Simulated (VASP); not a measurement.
# ZrH (P4_2/mmc) in VASP: notebook, part 2 of 2

VASP 6.6.1.

## Step 3: Single point, PBEsol (equal xx and yy strain of -1 %)

Input file INCAR:

```
SYSTEM = ZrH
PREC = Accurate ; ENCUT = 500
EDIFF = 1E-6 ; ISMEAR = -1
SIGMA = 0.02 ; LREAL = .False.
LASPH = .True. ; NELM = 120
ALGO = Normal ; ISIF = 2
LWAVE = .False. ; LCHARG = .False.
GGA = PS ; NBANDS = 21
GGA_COMPAT = .False.
```

Input file KPOINTS:

```
regular mesh
0
Gamma
  9 9 6
  0 0 0
```

Input file POSCAR:

```
ZrH
1.0
    3.2103637815      0.0000000000      0.0000000000
    0.0000000000      3.2103637815      0.0000000000
    0.0000000000      0.0000000000      4.9480000000
Zr H
2 2
Direct
    0.0000000000      0.5000000000      0.0000000000
    0.5000000000      0.0000000000      0.5000000000
    0.0000000000      0.0000000000      0.7500000000
    0.0000000000      0.0000000000      0.2500000000
```

Potentials or basis: VASP PAW PBE potentials, release 64 (Zr_sv, H).

Command:

```sh
$ cat potpaw_PBE.64/Zr_sv/POTCAR potpaw_PBE.64/H/POTCAR > POTCAR
$ mpirun -np 1 vasp_std > vasp.out
```

It took 32 s on 1 thread of Intel Xeon 8259CL, shared host; peak memory 0.19 GiB.

It converged, with:

```
Free energy            : -26.6518 eV
Pressure               : -0.3 GPa
Band gap on the k mesh : zero (bands 13 and 14 overlap by 1.00 eV)
```

Stress tensor (GPa, compression positive):
```
-0.69  0.00  0.00
 0.00 -0.69  0.00
 0.00  0.00  0.58
```

Levels at points of the mesh, in eV from the Fermi level:
| k point | band 10 | band 11 | band 12 | band 13 | band 14 | band 15 | band 16 | band 17 |
| --- | --- | --- | --- | --- | --- | --- | --- | --- |
| (0.00, 0.00, 0.00) | -3.43 | -3.05 | -2.90 | 0.01 | 0.75 | 0.75 | 2.29 | 3.52 |
| (0.00, 0.00, 0.50) | -6.71 | -1.75 | -1.75 | 0.00 | 0.00 | 1.88 | 1.88 | 2.48 |

Caveat: the cell differs from its parent crystal (equal xx and yy strain of -1 %); the PAW data sets were made with another functional, which shifts forces and pressure a little.

## Step 4: Single point, PBEsol (equal xx and yy strain of +2 %)

Input file INCAR:

```
ALGO = Normal
EDIFF = 1E-6
ENCUT = 500
GGA = PS
GGA_COMPAT = F
ISIF = 2
ISMEAR = -1
LASPH = T
LCHARG = T
LELF = T
LREAL = F
LVHAR = T
LWAVE = F
NBANDS = 21
NELM = 120
PREC = Accurate
SIGMA = 0.02
```

Input file KPOINTS:

```
k-points
0
Gamma
  9 9 6
```

POSCAR, as its differences from that of step 3:

```diff
@@ -2,4 +2,4 @@
 1.0
-    3.2103637815      0.0000000000      0.0000000000
-    0.0000000000      3.2103637815      0.0000000000
+    3.3076475325      0.0000000000      0.0000000000
+    0.0000000000      3.3076475325      0.0000000000
     0.0000000000      0.0000000000      4.9480000000
```

Command:

```sh
$ cat potpaw_PBE.64/Zr_sv/POTCAR potpaw_PBE.64/H/POTCAR > POTCAR
$ mpirun -np 1 vasp_std > vasp.out
```

Run time: 36 s. Hardware: 1 thread of Intel Xeon 8259CL, shared host; peak memory 0.19 GiB.

It converged, with:

```
Free energy            : -26.5743 eV
Pressure               : -6.6 GPa
Band gap on the k mesh : zero (bands 13 and 14 overlap by 1.02 eV)
```

Stress tensor (GPa, compression positive):
```
-7.22  0.00  0.00
 0.00 -7.22  0.00
 0.00  0.00 -5.32
```

Levels at points of the mesh, in eV from the Fermi level:
```csv
k point,band 11,band 12,band 13,band 14,band 15,band 16
"(0.00, 0.00, 0.00)",-2.90,-2.83,0.13,0.56,0.56,2.34
"(0.00, 0.00, 0.50)",-1.65,-1.65,0.14,0.14,1.60,1.60
```

Caveat: the cell differs from its parent crystal (equal xx and yy strain of +2 %); the cell stands under tension; the PAW data sets were made with another functional, which shifts forces and pressure a little.

## Step 5: Single point, PBEsol (zz strain of +2 %)

Input file INCAR:

```
ALGO     = Normal         # electronic algorithm
EDIFF    = 1E-6           # SCF threshold, eV
ENCUT    = 500            # plane-wave cutoff, eV
GGA      = PS             # functional
GGA_COMPAT= F            
ISIF     = 2              # what is computed and relaxed
ISMEAR   = -1             # smearing method
LASPH    = T              # aspherical terms in the spheres
LCHARG   = F              # write CHGCAR
LREAL    = F              # projectors in reciprocal space
LWAVE    = F              # write WAVECAR
NBANDS   = 21             # bands
NELM     = 120            # most SCF steps
PREC     = Accurate       # precision mode
SIGMA    = 0.02           # smearing width, eV
```

KPOINTS is that of step 4.

Input file POSCAR:

```
ZrH
1.0
    3.2427916985      0.0000000000      0.0000000000
    0.0000000000      3.2427916985      0.0000000000
    0.0000000000      0.0000000000      5.0469600000
Zr H
2 2
Direct
    0.0000000000      0.5000000000      0.0000000000
    0.5000000000      0.0000000000      0.5000000000
    0.0000000000      0.0000000000      0.7500000000
    0.0000000000      0.0000000000      0.2500000000
```

Command:

```sh
$ cat potpaw_PBE.64/Zr_sv/POTCAR potpaw_PBE.64/H/POTCAR > POTCAR
$ mpirun -np 1 vasp_std > vasp.out
```

It took 48 s on 1 thread of Intel Xeon 8481C, shared host; peak memory 0.19 GiB.

It converged, with:

| Item | Value |
| --- | --- |
| Free energy | -26.6211 eV |
| Pressure | -4.9 GPa |
| Band gap on the k mesh | zero (bands 13 and 14 overlap by 0.92 eV) |

Stress tensor (GPa, compression positive):
```
-4.93  0.00  0.00
 0.00 -4.93  0.00
 0.00  0.00 -4.77
```

Levels at points of the mesh, in eV from the Fermi level:
| k point | band 10 | band 11 | band 12 | band 13 | band 14 | band 15 | band 16 | band 17 |
| --- | --- | --- | --- | --- | --- | --- | --- | --- |
| (0.00, 0.00, 0.00) | -3.50 | -2.92 | -2.75 | -0.01 | 0.78 | 0.78 | 2.12 | 3.43 |
| (0.00, 0.00, 0.50) | -6.62 | -1.67 | -1.67 | -0.02 | -0.02 | 1.84 | 1.84 | 2.42 |

Caveat: the cell differs from its parent crystal (zz strain of +2 %); the cell stands under tension; the PAW data sets were made with another functional, which shifts forces and pressure a little.

## Step 6: Single point, PBEsol (zz strain of -2 %)

Input file INCAR:

```
PREC = Accurate
ENCUT = 500
EDIFF = 1E-6
ISMEAR = -1
SIGMA = 0.02
LREAL = False
LASPH = True
NELM = 120
ALGO = Normal
ISIF = 2
LWAVE = False
LCHARG = True
GGA = PS
LELF = True
LVHAR = True
NBANDS = 21
GGA_COMPAT = False
```

Input file KPOINTS:

```
regular mesh
0
Gamma
  9 9 6
```

POSCAR, as its differences from that of step 5:

```diff
@@ -4,3 +4,3 @@
     0.0000000000      3.2427916985      0.0000000000
-    0.0000000000      0.0000000000      5.0469600000
+    0.0000000000      0.0000000000      4.8490400000
 Zr H
```

Potentials or basis: VASP PAW PBE potentials, release 64 (Zr_sv, H).

Command:

```sh
$ cat potpaw_PBE.64/Zr_sv/POTCAR potpaw_PBE.64/H/POTCAR > POTCAR
$ mpirun -np 1 vasp_std > vasp.out
```

It took 37 s on 1 thread of Intel Xeon 8481C, shared host; peak memory 0.19 GiB.

It converged, with:

```yaml
Free_energy: -26.6388 eV
Pressure: 0.0 GPa
Band_gap_on_the_k_mesh: zero (bands 13 and 14 overlap by 1.08 eV)
```

Stress tensor (GPa, compression positive):
```
-0.87  0.00  0.00
 0.00 -0.87  0.00
 0.00  0.00  1.71
```

Levels at points of the mesh, in eV from the Fermi level:
```tsv
k point	band 10	band 11	band 12	band 13	band 14	band 15	band 16	band 17
(0.00, 0.00, 0.00)	-3.34	-3.09	-3.00	0.13	0.59	0.59	2.51	3.28
(0.00, 0.00, 0.50)	-6.74	-1.77	-1.77	0.13	0.13	1.72	1.72	2.35
```

Caveat: the cell differs from its parent crystal (zz strain of -2 %); the PAW data sets were made with another functional, which shifts forces and pressure a little.

## Step 7: Overview

```csv
cell,gap on the mesh (eV),pressure (GPa)
"a = 3.178, b = 3.178, c = 4.948 Å, 4 atoms",none,2.2
"a = 3.210, b = 3.210, c = 4.948 Å, 4 atoms",none,-0.3
"a = 3.308, b = 3.308, c = 4.948 Å, 4 atoms",none,-6.6
"a = 3.243, b = 3.243, c = 5.047 Å, 4 atoms",none,-4.9
"a = 3.243, b = 3.243, c = 4.849 Å, 4 atoms",none,0.0
```

Alike in all rows: task single point; level PBEsol; potentials or basis VASP PAW PBE potentials, release 64 (Zr_sv, H); no spin polarisation; k mesh 9 × 9 × 6; cutoff (eV) 500; smearing fermi-dirac 0.02 eV.

Caveats: the PAW data sets were made with another functional, which shifts forces and pressure a little; the cell stands under tension (at least some runs).

Absolute energies hang on the potentials; compare differences alone.
